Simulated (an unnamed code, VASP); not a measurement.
## PtSe2 in VASP and in the unnamed code

```xyz
3
Lattice="3.7300 0.0000 0.0000 -1.8650 3.2303 0.0000 0.0000 0.0000 20.0000" Properties=species:S:1:pos:R:3 pbc="T T T"
Pt    0.0000    0.0000   10.0000
Se    0.0000    2.1535   11.2550
Se    1.8650    1.0768    8.7450
```

Alike in both runs: task relaxation of the atoms; functional LDA; k mesh 12 × 12 × 1; no spin polarisation.

|  | VASP | unnamed code |
| --- | --- | --- |
| version | VASP 6.6.1 | unnamed code |
| potentials or method | VASP PAW LDA potentials, release 64 (Pt, Se) | scalar-relativistic, plane waves, PAW |
| plane-wave cutoff (eV) | 520 | 460 |
| occupations | gaussian, width 0.01 eV | fixed |
| valence electrons in the cell | 22 | 50 |

```csv
,VASP,unnamed code,unnamed code less VASP
"gap on the k mesh at the Fermi level, each at its own relaxed structure (eV)",1.32,1.33,+0.008
```

LDA's correlation is that of Perdew and Zunger in VASP and of Perdew and Wang (1992) in the unnamed code. VASP's potentials hold 22 valence electrons a cell and the unnamed code's 50, so a difference there can come from the potentials and not from the codes. The unnamed code's warnings: stress scf threshold loose, xc potential rough in thin density.

Spin-orbit coupling is off throughout.

Run times:

- unnamed code: 4.4 s of wall time on 8 threads of an Intel Xeon Platinum 8375C (Ice Lake), started by `dft run input.yaml --threads 8 --pin off --max-ram 24576MiB --backend cpu --events-out ev --progress --plain --runs-dir out`.

Each time is that of a single run on a host shared with other jobs, which can slow it. The unnamed code's time covers its whole relaxation, of 4 steps. The unnamed code was a development build. These times show the scale of the cost.
